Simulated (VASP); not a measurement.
PbSe:

```
Pb Se
1.0
     0.00000    3.15945    3.15945
     3.15945    0.00000    3.15945
     3.15945    3.15945    0.00000
Pb Se
1 1
Direct
  0.00000 0.00000 0.00000
  0.50000 0.50000 0.50000
```

```yaml
Program: VASP 6.6.1
Task: relaxation of cell and atoms
Functional: PBE
Potentials_or_basis: VASP PAW PBE potentials, release 64 (Pb_d, Se)
Cutoff: 620 eV
k_mesh: 8 × 8 × 8
Occupations: gaussian, width 0.03 eV
Spin: non-collinear spin, zero start, spin-orbit coupling
Starting_moments: "[[0.0, 0.0, 0.0], [0.0, 0.0, 0.0]] μB"
```

At the start: pressure -2.1 GPa; volume 31.54 Å³/atom.

Problem. Where does the relaxation end?

Solution. Over 20 steps the energy falls by 10.6 meV/atom and the volume is 29.96 Å³/atom (-5.0 %); space group Fm-3m (No. 225, to 0.1 Å) before and after; moment 0.00 μB per cell.

The path:
| step | energy change (eV) | largest force (eV/Å) | pressure (GPa) | volume (Å³) |
| --- | --- | --- | --- | --- |
| 1 | 0.0000 | 0.0000 | -2.07 | 63.08 |
| 2 | -0.0206 | 0.0000 | 0.37 | 59.43 |
| 3 | -0.0212 | 0.0000 | 0.01 | 59.91 |
| 4 | -0.0212 | 0.0000 | -0.03 | 59.98 |
| 5 | -0.0212 | 0.0000 | -0.03 | 59.97 |
| 6 | -0.0212 | 0.0000 | -0.03 | 59.97 |
| 7 | -0.0212 | 0.0000 | -0.03 | 59.97 |
| 8 | -0.0212 | 0.0000 | -0.03 | 59.97 |
| 9 | -0.0212 | 0.0000 | -0.03 | 59.97 |
| 10 | -0.0212 | 0.0000 | -0.03 | 59.97 |
| 11 | -0.0212 | 0.0000 | -0.03 | 59.97 |
| 12 | -0.0212 | 0.0000 | -0.03 | 59.97 |
| 13 | -0.0212 | 0.0000 | -0.03 | 59.97 |
| 14 | -0.0212 | 0.0000 | -0.03 | 59.96 |
| 15 | -0.0212 | 0.0000 | -0.02 | 59.96 |
| 16 | -0.0212 | 0.0000 | -0.01 | 59.94 |
| 17 | -0.0212 | 0.0000 | 0.01 | 59.91 |
| 18 | -0.0212 | 0.0000 | 0.00 | 59.93 |
| 19 | -0.0211 | 0.0000 | 0.00 | 59.93 |
| 20 | -0.0211 | 0.0000 | 0.00 | 59.93 |

Final structure:
```
Pb Se
1.0
     0.00000    3.10598    3.10598
     3.10598    0.00000    3.10598
     3.10598    3.10598    0.00000
Pb Se
1 1
Direct
  0.00000 0.00000 0.00000
  0.50000 0.50000 0.50000
```

The PBE cell relaxation with spin-orbit coupling behind this (2 atoms in its input) took 12 min on one MPI rank of Intel Xeon 6975P-C (Granite Rapids). Launch command: `mpirun -np 1 vasp_ncl > vasp.out`. The host was shared with other jobs, which can slow a run.
